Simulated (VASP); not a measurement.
# BN (F-43m) in VASP: notebook

BN is run at these levels: PBE; tasks: single point.

Everything below comes from runs of VASP 6.6.1. Logs are shortened: lines on timing, memory, paths and dates and some standing lists are left out, and cuts for length are marked.

**1. The cell of the first run**

The structure is cubic, space group F-43m (No. 216). The conventional cell has a = 3.624 Å, b = 3.624 Å, c = 3.624 Å, α = 90.00°, β = 90.00°, γ = 90.00°. B (site symmetry -43m) has 4 N at 1.57 Å within 2.1 Å. Within 2.1 Å of N (site symmetry -43m) lie 4 B at 1.57 Å.

**2. Single point, PBE**

File INCAR:

```
PREC = Accurate
ENCUT = 600
EDIFF = 1E-6
ISMEAR = 0
SIGMA = 0.02
LREAL = False
LASPH = True
NELM = 120
ALGO = Normal
ISIF = 2
LWAVE = False
LCHARG = False
GGA = PE
NBANDS = 11
GGA_COMPAT = False
```

File KPOINTS:

```
Automatic mesh
0
Gamma
  12 12 12
```

File POSCAR:

```
BN
1.0
    0.0000000000      1.8120748648      1.8120748648
    1.8120748648      0.0000000000      1.8120748648
    1.8120748648      1.8120748648      0.0000000000
B N
1 1
Direct
    0.0000000000      0.0000000000      0.0000000000
    0.2500000000      0.2500000000      0.2500000000
```

Potentials or basis: VASP PAW PBE potentials, release 64 (B, N).

Run with:

```console
cat potpaw_PBE.64/B/POTCAR potpaw_PBE.64/N/POTCAR > POTCAR
mpirun -np 1 vasp_std > vasp.out
```

OUTCAR:

```text
PREC = Accurate
   ENCUT = 600
   EDIFF = 1E-6
   ISMEAR = 0
   LREAL = False
   LASPH = True
   NELM = 120
   ISIF = 2
   GGA = PE

 ion  position               nearest neighbor table
   1  0.000  0.000  0.000-   2 1.57   2 1.57   2 1.57   2 1.57
   2  0.250  0.250  0.250-   1 1.57   1 1.57   1 1.57   1 1.57

  LATTYP: Found a face centered cubic cell.
 ALAT       =     3.6241497296

  Lattice vectors:

 A1 = (   0.0000000000,   1.8120748648,   1.8120748648)
 A2 = (   1.8120748648,   0.0000000000,   1.8120748648)
 A3 = (   1.8120748648,   1.8120748648,   0.0000000000)

Analysis of symmetry for initial positions (statically):
=====================================================================
 Subroutine PRICEL returns:
 Original cell was already a primitive cell.

 Routine SETGRP: Setting up the symmetry group for a
 face centered cubic supercell.

 Subroutine GETGRP returns: Found 24 space group operations
 (whereof 24 operations were pure point group operations)
 out of a pool of 48 trial point group operations.

The static configuration has the point symmetry T_d .

Analysis of symmetry for dynamics (positions and initial velocities):
=====================================================================
 Subroutine PRICEL returns:
 Original cell was already a primitive cell.

 Routine SETGRP: Setting up the symmetry group for a
 face centered cubic supercell.

 Subroutine GETGRP returns: Found 24 space group operations
 (whereof 24 operations were pure point group operations)
 out of a pool of 48 trial point group operations.

The dynamic configuration has the point symmetry T_d .

 Subroutine INISYM returns: Found 24 space group operations
 (whereof 24 operations are pure point group operations),
 and found     1 'primitive' translations

----------------------------------------------------------------------------------------

                                     Primitive cell

  volume of cell :      11.9003

  direct lattice vectors                    reciprocal lattice vectors
     0.000000000  1.812074865  1.812074865    -0.275926790  0.275926790  0.275926790
     1.812074865  0.000000000  1.812074865     0.275926790 -0.275926790  0.275926790
     1.812074865  1.812074865  0.000000000     0.275926790  0.275926790 -0.275926790

  length of vectors
     2.562660850  2.562660850  2.562660850     0.477919219  0.477919219  0.477919219

  position of ions in fractional coordinates (direct lattice)
     0.000000000  0.000000000  0.000000000
     0.250000000  0.250000000  0.250000000

  ion indices of the primitive-cell ions
   primitive index   ion index
                 1           1
                 2           2

----------------------------------------------------------------------------------------

 KPOINTS: Automatic mesh

Automatic generation of k-mesh.
 Grid dimensions read from file:
 generate k-points for:   12   12   12

 Generating k-lattice:

  Cartesian coordinates                     Fractional coordinates (reciprocal lattice)
    -0.022993899  0.022993899  0.022993899     0.083333333  0.000000000  0.000000000
     0.022993899 -0.022993899  0.022993899     0.000000000  0.083333333  0.000000000
     0.022993899  0.022993899 -0.022993899     0.000000000  0.000000000  0.083333333

  Length of vectors
     0.039826602  0.039826602  0.039826602

  Shift w.r.t. Gamma in fractional coordinates (k-lattice)
     0.000000000  0.000000000  0.000000000

 Subroutine IBZKPT returns following result:
 ===========================================

 Found     72 irreducible k-points:

 Following reciprocal coordinates:
            Coordinates               Weight
  0.000000  0.000000  0.000000      1.000000
  0.083333  0.000000  0.000000      8.000000
  0.166667  0.000000  0.000000      8.000000
  0.250000  0.000000  0.000000      8.000000
  0.333333  0.000000  0.000000      8.000000
  0.416667  0.000000  0.000000      8.000000
[... 16 lines left out ...]
  0.500000  0.166667  0.000000     24.000000
 -0.416667  0.166667  0.000000     24.000000
 [... further k-points ...]
   k-points           NKPTS =     72   k-points in BZ     NKDIM =     72   number of bands    NBANDS=     11
   number of dos      NEDOS =    301   number of ions     NIONS =      2
   total plane-waves  NPLWV =   8000
   dimension x,y,z NGX =    20 NGY =   20 NGZ =   20
   dimension x,y,z NGXF=    40 NGYF=   40 NGZF=   40
   ions per type =               1   1
   NGX,Y,Z   is equivalent  to a cutoff of  12.97, 12.97, 12.97 a.u.
   NGXF,Y,Z  is equivalent  to a cutoff of  25.95, 25.95, 25.95 a.u.
 SYSTEM =  unknown system
   PREC   = accura    normal or accurate (medium, high low for compatibility)
   ISTART =      0    job   : 0-new  1-cont  2-samecut
   ICHARG =      2    charge: 1-file 2-atom 10-const
   ISPIN  =      1    spin polarized calculation?
   LNONCOLLINEAR =      F non collinear calculations
   LSORBIT =      F    spin-orbit coupling
   LASPH  =      T    aspherical Exc in radial PAW
   ENCUT  =  600.0 eV  44.10 Ry    6.64 a.u.   5.12  5.12  5.12*2*pi/ulx,y,z
   NELM   =    120;   NELMIN=  2; NELMDL= -5     # of ELM steps
   EDIFF  = 0.1E-05   stopping-criterion for ELM
   LREAL  =      F    real-space projection
   EDIFFG = 0.1E-04   stopping-criterion for IOM
   NSW    =      0    number of steps for IOM
   IBRION =     -1    ionic relax: 0-MD 1-quasi-New 2-CG
   NFREE  =      0    steps in history (QN), initial steepest desc. (CG)
   ISIF   =      2    stress and relaxation
   ISYM   =      2    0-nonsym 1-usesym 2-fastsym
   POTIM  = 0.5000    time-step for ionic-motion
   TEBEG  =    0.0;   TEEND  =   0.0 temperature during run
   PSTRESS=    0.0 pullay stress
   NELECT =       8.0000    total number of electrons
   NUPDOWN=      -1.0000    fix difference up-down
   EMIN   =  10.00;   EMAX   =-10.00  energy-range for DOS
   EFERMI =   0.00;   METHOD = LEGACY
   ISMEAR =     0;   SIGMA  =   0.02  broadening in eV -4-tet -1-fermi 0-gaus
   EFERMI_NEDOS =   21; number of points for ismear=-14 and -15
   IALGO  =     38    algorithm
   IMIX   =      4    mixing-type and parameters
     AMIX     =   0.40;   BMIX     =  1.00
     AMIX_MAG =   1.60;   BMIX_MAG =  1.00
  volume/ion in A,a.u.               =       5.95        40.15
  Fermi-wavevector in a.u.,A,eV,Ry     =   1.434120  2.710093 27.983087  2.056699
  Thomas-Fermi vector in A             =   2.553563
   LORBIT       =      0    0 simple, 1 ext, 2 COOP (PROOUT), +10 PAW based schemes
   GGA     = PE    functional components
   LHFCALC =     F    Hartree Fock is set to
   AEXX    =    0.0000 exact exchange contribution
   IVDW    =     0    specifies the selected vdW correction
   LEPSILON=     F    determine dielectric tensor
   LRPA    =     F    only Hartree local field effects (RPA)
 non-spin polarized calculation
 Gauss-broadening in eV      SIGMA  =   0.02
  energy-cutoff  :      600.00
  volume of cell :       11.90
 maximum number of plane-waves:       415
   NGX = 11   NGY = 11   NGZ = 11

 number of electron       7.9999999 magnetization

 Free energy of the ion-electron system (eV)
  ---------------------------------------------------
  ext. energy  EPLUGINS =         0.00000000
  ---------------------------------------------------
  free energy    TOTEN  =       -17.45462831 eV

  energy without entropy =      -17.45462831  energy(sigma->0) =      -17.45462831

 E-fermi :   7.4110     XC(G=0): -12.7848

 val. band max:        7.3094175120   @ k =   0.0000   0.0000   0.0000
 cond. band min:      11.7608363427   @ k =   0.5000   0.5000   0.0000
 fundamental gap:      4.4514188307
 Fermi energy:         7.4109693724

 k-point     1 :       0.0000    0.0000    0.0000
  band No.  band energies     occupation
      1     -12.8354      2.00000
      2       7.3094      2.00000
      3       7.3094      2.00000
      4       7.3094      2.00000
      5      16.0931      0.00000
      6      16.0931      0.00000
      7      16.0931      0.00000
      8      17.5363      0.00000
      9      31.9196      0.00000
     10      34.9836      0.00000
     11      34.9836      0.00000

 k-point     2 :       0.0833    0.0000    0.0000
  band No.  band energies     occupation
      1     -12.6674      2.00000
      2       6.4018      2.00000
      3       7.1303      2.00000
      4       7.1303      2.00000
      5      16.2918      0.00000
      6      16.3650      0.00000
      7      16.3650      0.00000
      8      18.1057      0.00000
      9      31.7325      0.00000
     10      32.7883      0.00000
     11      32.7883      0.00000

 k-point     3 :       0.1667    0.0000    0.0000
  band No.  band energies     occupation
      1     -12.1699      2.00000
      2       4.3132      2.00000
      3       6.6943      2.00000
      4       6.6943      2.00000
      5      16.5887      0.00000
      6      16.9971      0.00000
      7      16.9971      0.00000
      8      19.4414      0.00000
      9      31.2055      0.00000
     10      31.2415      0.00000
     11      31.2415      0.00000

 k-point     4 :       0.2500    0.0000    0.0000
  band No.  band energies     occupation
      1     -11.3665      2.00000
      2       1.8611      2.00000
      3       6.1903      2.00000
      4       6.1903      2.00000
      5      16.8767      0.00000
      6      17.6023      0.00000
      7      17.6023      0.00000
      8      20.7803      0.00000
      9      30.6633      0.00000
     10      30.8372      0.00000
     11      30.8372      0.00000
[... 239 lines left out ...]
 k-point    22 :       0.4167    0.1667    0.0000
  band No.  band energies     occupation
      1      -9.4318      2.00000
      2      -0.8172      2.00000
      3       4.1929      2.00000
      4       4.3776      2.00000
      5      15.7777      0.00000
      6      19.6382      0.00000
      7      20.1282      0.00000
      8      20.9975      0.00000
      9      27.6088      0.00000
     10      33.3946      0.00000
     11      35.6068      0.00000

 k-point    23 :       0.5000    0.1667    0.0000
  band No.  band energies     occupation
      1      -8.4761      2.00000
      2      -2.3580      2.00000
      3       3.6110      2.00000
      4       4.4495      2.00000
      5      16.1335      0.00000
      6      19.5686      0.00000
      7      19.8881      0.00000
      8      22.2915      0.00000
      9      27.9830      0.00000
     10      33.5669      0.00000
     11      34.8110      0.00000

 k-point    24 :      -0.4167    0.1667    0.0000
  band No.  band energies     occupation
      1      -8.2939      2.00000
      2      -2.6231      2.00000
      3       3.2118      2.00000
      4       4.7620      2.00000
      5      16.5842      0.00000
      6      19.4216      0.00000
      7      19.4954      0.00000
      8      22.9009      0.00000
      9      28.2697      0.00000
     10      32.5661      0.00000
     11      33.8375      0.00000

 [... further k-points ...]

------------------------ aborting loop because EDIFF is reached ----------------------------------------

  FORCE on cell =-STRESS in cart. coord.  units (eV):
  Direction    XX          YY          ZZ          XY          YZ          ZX
  --------------------------------------------------------------------------------------
  -------------------------------------------------------------------------------------
  Total        0.0100341      0.0100341      0.0100341      0.0000000      0.0000000     -0.0000000
  in kB        1.3509281      1.3509281      1.3509281      0.0000000      0.0000000     -0.0000000
  external PRESSURE =       1.3509281 kB  Pullay stress =       0.0000000 kB

 VOLUME and BASIS-vectors are now :
 -----------------------------------------------------------------------------
  energy-cutoff  :      600.00
  volume of cell :       11.90
      direct lattice vectors                 reciprocal lattice vectors
     0.000000000  1.812074865  1.812074865    -0.275926790  0.275926790  0.275926790
     1.812074865  0.000000000  1.812074865     0.275926790 -0.275926790  0.275926790
     1.812074865  1.812074865  0.000000000     0.275926790  0.275926790 -0.275926790

 POSITION                                       TOTAL-FORCE (eV/Angst)
 -----------------------------------------------------------------------------------
      0.00000      0.00000      0.00000         0.000000     -0.000000      0.000000
      0.90604      0.90604      0.90604        -0.000000      0.000000     -0.000000
 -----------------------------------------------------------------------------------
    total drift:                                0.000000      0.000000      0.000000

  FREE ENERGIE OF THE ION-ELECTRON SYSTEM (eV)
  ---------------------------------------------------
  free  energy   TOTEN  =       -17.4546283069 eV

  energy  without entropy=      -17.4546283069  energy(sigma->0) =      -17.45462831
```

It took 11 s on 1 thread of Intel Xeon (Emerald Rapids), shared host; peak memory 0.12 GiB.

What came out:

```yaml
Free_energy: -17.4546 eV
Pressure: 0.1 GPa
Band_gap_on_the_k_mesh: 4.45 eV (least direct gap 8.78 eV)
```

**3. Single point, PBE**

File INCAR:

```
SYSTEM = BN
PREC = Accurate
ENCUT = 600
EDIFF = 1E-6
ISMEAR = 0
SIGMA = 0.02
LREAL = .False.
LASPH = .True.
NELM = 120
ALGO = Normal
ISIF = 2
LWAVE = .False.
LCHARG = .False.
GGA = PE
NBANDS = 11
GGA_COMPAT = .False.
```

File KPOINTS:

```
regular mesh
0
Gamma
  12 12 12
  0 0 0
```

POSCAR is that of step 2.

Potentials or basis: VASP PAW PBE potentials, release 64 (B, N).

Run with:

```console
cat potpaw_PBE.64/B/POTCAR potpaw_PBE.64/N/POTCAR > POTCAR
mpirun -np 1 vasp_std > vasp.out
```

OUTCAR:

```text
SYSTEM = BN
   PREC = Accurate
   ENCUT = 600
   EDIFF = 1E-6
   ISMEAR = 0
   LREAL = .False.
   LASPH = .True.
   NELM = 120
   ISIF = 2
   GGA = PE

 ion  position               nearest neighbor table
   1  0.000  0.000  0.000-   2 1.57   2 1.57   2 1.57   2 1.57
   2  0.250  0.250  0.250-   1 1.57   1 1.57   1 1.57   1 1.57

  LATTYP: Found a face centered cubic cell.
 ALAT       =     3.6241497296

  Lattice vectors:

 A1 = (   0.0000000000,   1.8120748648,   1.8120748648)
[... 521 lines left out ...]

------------------------ aborting loop because EDIFF is reached ----------------------------------------

  FORCE on cell =-STRESS in cart. coord.  units (eV):
  Direction    XX          YY          ZZ          XY          YZ          ZX
  --------------------------------------------------------------------------------------
  -------------------------------------------------------------------------------------
  Total        0.0100341      0.0100341      0.0100341      0.0000000      0.0000000     -0.0000000
  in kB        1.3509281      1.3509281      1.3509281      0.0000000      0.0000000     -0.0000000
  external PRESSURE =       1.3509281 kB  Pullay stress =       0.0000000 kB

 VOLUME and BASIS-vectors are now :
 -----------------------------------------------------------------------------
  energy-cutoff  :      600.00
  volume of cell :       11.90
      direct lattice vectors                 reciprocal lattice vectors
     0.000000000  1.812074865  1.812074865    -0.275926790  0.275926790  0.275926790
     1.812074865  0.000000000  1.812074865     0.275926790 -0.275926790  0.275926790
     1.812074865  1.812074865  0.000000000     0.275926790  0.275926790 -0.275926790

 POSITION                                       TOTAL-FORCE (eV/Angst)
 -----------------------------------------------------------------------------------
      0.00000      0.00000      0.00000         0.000000     -0.000000      0.000000
      0.90604      0.90604      0.90604        -0.000000      0.000000     -0.000000
 -----------------------------------------------------------------------------------
    total drift:                                0.000000      0.000000      0.000000

  FREE ENERGIE OF THE ION-ELECTRON SYSTEM (eV)
  ---------------------------------------------------
  free  energy   TOTEN  =       -17.4546283069 eV

  energy  without entropy=      -17.4546283069  energy(sigma->0) =      -17.45462831
```

OSZICAR:

```text
N       E                     dE             d eps       ncg     rms          rms(c)
DAV:   1     0.135593736126E+02    0.13559E+02   -0.54113E+03  1648   0.811E+02
DAV:   2    -0.177807937536E+02   -0.31340E+02   -0.30191E+02  1914   0.186E+02
DAV:   3    -0.184078702102E+02   -0.62708E+00   -0.62618E+00  1889   0.213E+01
DAV:   4    -0.184086783787E+02   -0.80817E-03   -0.80815E-03  1713   0.851E-01
DAV:   5    -0.184086791506E+02   -0.77191E-06   -0.77195E-06  1857   0.264E-02    0.664E+00
DAV:   6    -0.175378050027E+02    0.87087E+00   -0.29543E+00  1769   0.104E+01    0.321E+00
DAV:   7    -0.174684125534E+02    0.69392E-01   -0.99588E-02  1770   0.265E+00    0.190E+00
DAV:   8    -0.174543563701E+02    0.14056E-01   -0.35593E-02  1766   0.138E+00    0.188E-01
DAV:   9    -0.174545338555E+02   -0.17749E-03   -0.95536E-04  1689   0.264E-01    0.829E-02
DAV:  10    -0.174546230075E+02   -0.89152E-04   -0.12542E-04  1739   0.102E-01    0.153E-02
DAV:  11    -0.174546282345E+02   -0.52270E-05   -0.88952E-06  1797   0.251E-02    0.104E-02
DAV:  12    -0.174546283069E+02   -0.72363E-07   -0.14733E-06  1026   0.900E-03
   1 F= -.17454628E+02 E0= -.17454628E+02  d E =-.124443E-15
```

stdout:

```text
POSCAR found type information on POSCAR B N
 POSCAR found :  2 types and       2 ions
 scaLAPACK will be used
 LDA part: xc-table for (Slater+PW92), standard interpolation
 POSCAR, INCAR and KPOINTS ok, starting setup
 FFT: planning ... GRIDC
 FFT: planning ... GRID_SOFT
 FFT: planning ... GRID
 WAVECAR not read
 entering main loop
```

It took 9.4 s on 1 thread of Intel Xeon 8481C, shared host; peak memory 0.13 GiB.

What came out:

```yaml
Free_energy: -17.4546 eV
Pressure: 0.1 GPa
Band_gap_on_the_k_mesh: 4.45 eV (least direct gap 8.78 eV)
```

A k mesh can miss the band edges.
